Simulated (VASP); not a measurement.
## Pt: relaxation of cell and atoms with PBE

Pt:

```xyz
2
Lattice="0.0000 2.6950 2.6950 2.6950 0.0000 2.6950 2.6950 2.6950 0.0000" Properties=species:S:1:pos:R:3 pbc="T T T"
Pt    0.0000    0.0000    0.0000
Pt    1.3475    1.3475    1.3475
```

This isn't the form of Pt at room conditions, which is fcc.

```yaml
Program: VASP 6.6.1
Task: relaxation of cell and atoms
Functional: PBE
Potentials_or_basis: VASP PAW PBE potentials, release 64 (Pt)
Cutoff: 500 eV
k_mesh: 7 × 7 × 7
Occupations: gaussian, width 0.1 eV
Spin: no spin polarisation
Dipole_correction: no
Further_INCAR_settings: ALGO = Normal; EDIFF = 1e-07; IBRION = 2; EDIFFG = -0.02; NSW = 80; ISIF = 3
```

- Relaxed volume: 23.98 Å³/atom
- Relaxed cell: a = 4.078 Å, b = 4.078 Å, c = 4.078 Å, α = 60.00°, β = 60.00°, γ = 60.00°
- Space group after relaxing (to 0.1 Å): Fd-3m (No. 227)
- Pressure after relaxing: 0.0 GPa
- Band gap on the k mesh: zero (bands 10 and 11 overlap by 0.56 eV)

Final structure:
```
CELL_PARAMETERS angstrom
0.00000 2.88358 2.88358
2.88358 0.00000 2.88358
2.88358 2.88358 0.00000
ATOMIC_POSITIONS crystal
Pt 0.00000 0.00000 0.00000
Pt 0.25000 0.25000 0.25000
```

Levels at points of the mesh, in eV from the Fermi level:
| k point | band 6 | band 7 | band 8 | band 9 | band 10 | band 11 | band 12 | band 13 | band 14 |
| --- | --- | --- | --- | --- | --- | --- | --- | --- | --- |
| (0.00, 0.00, 0.00) | -4.30 | -1.84 | -1.84 | -1.84 | -0.09 | -0.09 | 10.45 | 10.58 | 11.56 |

Run time: 57 s on 1 thread of Intel Xeon 8481C (shared host), peak memory 0.16 GiB.

Caveat: the volume moved by over 15 % at a fixed basis, so the end points are rough; spin-orbit coupling is left out, which moves the levels of the heavy elements.
